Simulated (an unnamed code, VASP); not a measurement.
# AlIn2As2P in VASP and in the unnamed code

```
Al In P As
1.0
     4.10704    0.00000    0.00000
    -2.05352    3.55680    0.00000
     0.00000    0.00000    9.91233
Al In P As
1 2 1 2
Direct
  0.00000 0.00000 0.50000
  0.33333 0.66667 0.50000
  0.66667 0.33333 0.50000
  0.00000 0.00000 0.00000
  0.00000 0.00000 0.23207
  0.00000 0.00000 0.76793
```

Alike in both runs: task relaxation of cell and atoms; functional PBE; k mesh 6 × 6 × 2; occupations gaussian, width 0.1 eV; no spin polarisation.

|  | VASP | unnamed code |
| --- | --- | --- |
| version | VASP 6.6.1 | unnamed code |
| potentials or method | VASP PAW PBE potentials, release 64 (Al, In_d, P, As), cutoff 600 eV | scalar-relativistic, plane waves, PAW |
| valence electrons in the cell | 44 | 64 |

The unnamed code gave:

```
gap on the k mesh at the Fermi level, each at its own relaxed structure (eV) : none
relaxed volume (Å³/atom)                                                     : 37.88
relaxed length of the cell vector where the two differ most in proportion (Å)              : 5.265
```

Question: What did VASP give for the same quantities?

Answer: gap on the k mesh at the Fermi level, each at its own relaxed structure (eV): none; relaxed volume (Å³/atom): 37.77; relaxed length of the cell vector where the two differ most in proportion (Å): 5.255.

A gap of «none» marks a metal or a gap that the smearing closes. VASP's potentials hold 44 valence electrons a cell and the unnamed code's 64, so a difference there can come from the potentials and not from the codes.

Noted on VASP's run: the volume moved by over 15 %.

Run times:

|  | VASP | unnamed code |
| --- | --- | --- |
| wall time | not given | 96 s |
| run on | 1 core | 1 thread |
| processor | Intel Xeon Platinum 8488C (Sapphire Rapids) | Intel Xeon Platinum 8259CL (Skylake/Cascade Lake) |
| launch command | `mpirun -np 1 vasp_std > vasp.out` | `dft run input.yaml --threads 1 --pin off --max-ram 2560MiB --backend cpu --events-out ev --progress --plain --runs-dir out` |

Each run was timed once on a host shared with other jobs, which can slow it. The unnamed code's time covers its whole relaxation, of 11 steps. The unnamed code was a development build. These times show the scale of the cost.
